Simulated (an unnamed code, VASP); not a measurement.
**ZnCu: VASP beside the unnamed code**

INCAR

```
SYSTEM = ZnCu
PREC = Accurate
ENCUT = 520
EDIFF = 1E-6
ISMEAR = 0
SIGMA = 0.15
LREAL = .FALSE.
LASPH = .TRUE.
NELM = 60
ALGO = Fast
ISIF = 2
LWAVE = .FALSE.
LCHARG = .FALSE.
GGA = PE
NBANDS = 18
```

Contents of KPOINTS:

```
Automatic mesh
0
G
  16 16 16
  0 0 0
```

Contents of POSCAR:

```
ZnCu
1.0
    2.9753076376     -0.1898010156     -0.1898010156
   -0.1898010156      2.9753076376     -0.1898010156
   -0.1898010156     -0.1898010156      2.9753076376
Zn Cu
1 1
Direct
    0.5000000000      0.5000000000      0.5000000000
    0.0000000000      0.0000000000      0.0000000000
```

Input for the unnamed code:

```yaml
crystal:
  lattice:
    - [2.9753076376, -0.1898010156, -0.1898010156]
    - [-0.1898010156, 2.9753076376, -0.1898010156]
    - [-0.1898010156, -0.1898010156, 2.9753076376]
  atoms:
    - { symbol: Zn, position: [0.5, 0.5, 0.5] }
    - { symbol: Cu, position: [0.0, 0.0, 0.0] }
basis:
  ecutwfc: 520.0
kpoints:
  mp_grid: { grid: [16, 16, 16] }
hamiltonian:
  xc: pbe
scf:
  occupations: { method: gaussian, width: 0.15 }
output:
  forces: true
  stress: true
  eigenvalues: true
  write_density: true
  write_potential: true
  elf: true
  volumetric_format: npy
```

Alike in both runs: task single point; functional PBE; k mesh 16 × 16 × 16; occupations gaussian, width 0.15 eV; no spin polarisation.

```csv
,VASP,unnamed code
version,VASP 6.6.1,unnamed code
potentials or method,"VASP PAW PBE potentials, release 64 (Zn, Cu)","scalar-relativistic, plane waves, PAW"
plane-wave cutoff (eV),520,520
valence electrons in the cell,23,31
```

The unnamed code gave:

```
gap on the k mesh at the Fermi level (eV)                     : none
pressure (GPa)                                                : 8.3
traceless stress, the component that is largest in VASP (GPa) : 17.88
```

Task: What did VASP give for the same quantities?

Result: gap on the k mesh at the Fermi level (eV): none; pressure (GPa): 9.4; traceless stress, the component that is largest in VASP (GPa): 18.06.

A gap of «none» marks a metal or a gap that the smearing closes. VASP's potentials hold 23 valence electrons a cell and the unnamed code's 31, so a difference there can come from the potentials and not from the codes.

Time and hardware:

|  | VASP | unnamed code |
| --- | --- | --- |
| wall time | not given | 21 s |
| run on | 1 core | 1 thread |
| processor | Intel Xeon 6975P-C (Granite Rapids) | Arm Neoverse V1 |
| launch command | `mpirun -np 1 vasp_std > vasp.out` | `dft run input.yaml --threads 1 --pin off --max-ram 2048MiB --backend cpu --events-out ev --progress --plain --runs-dir out` |

Each time is that of a single run on a shared host, so it is rough. A time includes anything else that the run computed. The unnamed code was a development build. These times show the scale of the cost.
